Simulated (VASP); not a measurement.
A run of VASP 6.6.1:

File INCAR:

```
SYSTEM = K9Na3S5
PREC = Accurate ; ENCUT = 400
EDIFF = 1E-6 ; ISMEAR = 0
SIGMA = 0.05 ; LREAL = .False.
LASPH = .True. ; NELM = 120
ALGO = Normal ; ISIF = 2
LWAVE = .False. ; LCHARG = .True.
GGA = PS ; LELF = .True.
LVHAR = .True. ; NELECT = 130.0
NBANDS = 80 ; GGA_COMPAT = .False.
```

File KPOINTS:

```
regular mesh
0
Gamma
  3 3 4
  0 0 0
```

Contents of POSCAR:

```
K9Na3S5
1.0
   -7.5395853294     -4.3529816195      0.0000000000
   -7.5395853294      4.3529816195      0.0000000000
   -5.0263902196      0.0000000000     -7.1149951046
K Na S
9 3 5
Direct
    0.6170396262      0.9343023948      0.2291048660
    0.2676280394      0.5528895241      0.2291061309
    0.8862329814      0.2837020660      0.2291075364
    0.3829645627      0.7804337346      0.7708924489
    0.1137771701      0.3990386548      0.7708938544
    0.7323643213      0.0496270024      0.7708951193
    0.2949060317     -0.0384280199      1.1152817231
   -0.0000013169      0.6666679351      0.9999999853
    0.7050947045      0.3717606528      0.8847182475
    0.8908586181      0.7758080519      0.5000000629
    0.5000028917      0.5575319653      0.4999822133
    0.1091347289      0.1666638025      0.5000177720
    0.6529141874      0.6666615462      0.0000099789
    0.1535339168      0.8202050066      0.5393905328
    0.8464617095      0.5131327118      0.4606094525
    0.3470828503      0.3195837679      0.9999999853
    0.0000050817      0.0137524405      0.9999900064
```

Potentials or basis: VASP PAW PBE potentials, release 64 (K_sv, Na_pv, S).

Launch:

```console
$ cat potpaw_PBE.64/K_sv/POTCAR potpaw_PBE.64/Na_pv/POTCAR potpaw_PBE.64/S/POTCAR > POTCAR
$ mpirun -np 1 vasp_std > vasp.out
```

Hardware: 1 thread of Intel Xeon 8259CL, on a shared host.

**Question.** How long does it take, and how much memory?

**Answer.** Run time: 23 min on 1 thread of Intel Xeon 8259CL (shared host), peak memory 0.66 GiB. Counts: scf iterations 18, k points 14.
